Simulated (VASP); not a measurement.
Set up this calculation in VASP 6.6.1, as the native input.

```
Task                   : single point
Functional             : PBEsol
Potentials or basis    : VASP PAW PBE potentials, release 64 (Pt)
Cutoff                 : 500 eV
k mesh                 : 22 × 22 × 22
Occupations            : gaussian, width 0.15 eV
Spin                   : no spin polarisation
Dipole correction      : no
Further INCAR settings : ALGO = Normal; EDIFF = 1e-06; NBANDS = 11
```

The structure of Pt lies in POSCAR:

```
Pt
1.0
   -1.6634310000      1.6634310000      1.5050090000
    1.6634310000     -1.6634310000      1.5050090000
    1.6634310000      1.6634310000     -1.5050090000
Pt
1
Direct
    0.0000000000      0.0000000000      0.0000000000
```

This cell differs from its parent crystal: strain +0.050 along x and y, -0.050 along z.

These files were run (other wordings do the same):

INCAR

```
SYSTEM = Pt
PREC = Accurate
ENCUT = 500
EDIFF = 1E-6
ISMEAR = 0
SIGMA = 0.15
LREAL = .False.
LASPH = .True.
NELM = 120
ALGO = Normal
ISIF = 2
LWAVE = .False.
LCHARG = .False.
GGA = PS
NBANDS = 11
GGA_COMPAT = .False.
```

KPOINTS

```
Automatic mesh
0
Gamma
  22 22 22
  0 0 0
```

Potentials or basis: VASP PAW PBE potentials, release 64 (Pt).

Run with:

```sh
$ cat potpaw_PBE.64/Pt/POTCAR > POTCAR
$ mpirun -np 1 vasp_std > vasp.out
```

It gave:

The pressure is -20.5 GPa and the band gap on the k mesh is zero (bands 5 and 6 overlap by 1.91 eV).

Caveat: the cell differs from its parent crystal (strain +0.050 along x and y, -0.050 along z); the stress differs along the axes, from -26 to -18 GPa; the PAW data sets were made with another functional, which shifts forces and pressure a little; spin-orbit coupling is left out, which moves the levels of the heavy elements.

It took 54 s on 1 thread of Intel(R) Xeon(R) Processor (Emerald Rapids), on a shared host, peak memory 0.25 GiB.
